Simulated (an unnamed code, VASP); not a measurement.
**Bi: VASP beside the unnamed code**

```
CELL_PARAMETERS angstrom
4.53900 -0.04539 -0.04539
-2.30881 3.95358 -0.01661
-0.11829 -0.11829 11.82900
ATOMIC_POSITIONS crystal
Bi 0.33333 0.66667 0.25000
Bi 0.66667 0.33333 0.75000
```

Change from the starting cell: equal xy, yz and zx shear strains of -2 %.

Alike in both runs: task single point; functional PBE; k mesh 9 × 9 × 3; occupations fermi-dirac, width 0.03 eV; no spin polarisation.

|  | VASP | unnamed code |
| --- | --- | --- |
| version | VASP 6.6.1 | unnamed code |
| potentials or method | VASP PAW PBE potentials, release 64 (Bi_d), cutoff 520 eV | all-electron LAPW, scalar-relativistic |

```csv
,VASP,unnamed code,unnamed code less VASP
pressure (GPa),-3.3,-3.3,+0.02
"traceless stress, the component that is largest in VASP (GPa)",2.95,2.95,-0.001
```

The unnamed code ran all-electron here, and VASP with PAW potentials.

Spin-orbit coupling is off throughout.

How long it took:

|  | VASP | unnamed code |
| --- | --- | --- |
| wall time | not given | 16 s |
| run on | 1 core | 1 thread |
| processor | virtual AMD Turin | Intel Xeon 6975P-C (Granite Rapids) |
| launch command | `mpirun -np 1 vasp_std > vasp.out` | `dft run input.yaml --threads 1 --pin off --max-ram 3072MiB --backend cpu --events-out ev --progress --plain --runs-dir out` |

Each run was timed once on a shared host, so it is rough. A run may also have computed things that aren't shown. The unnamed code was a development build.
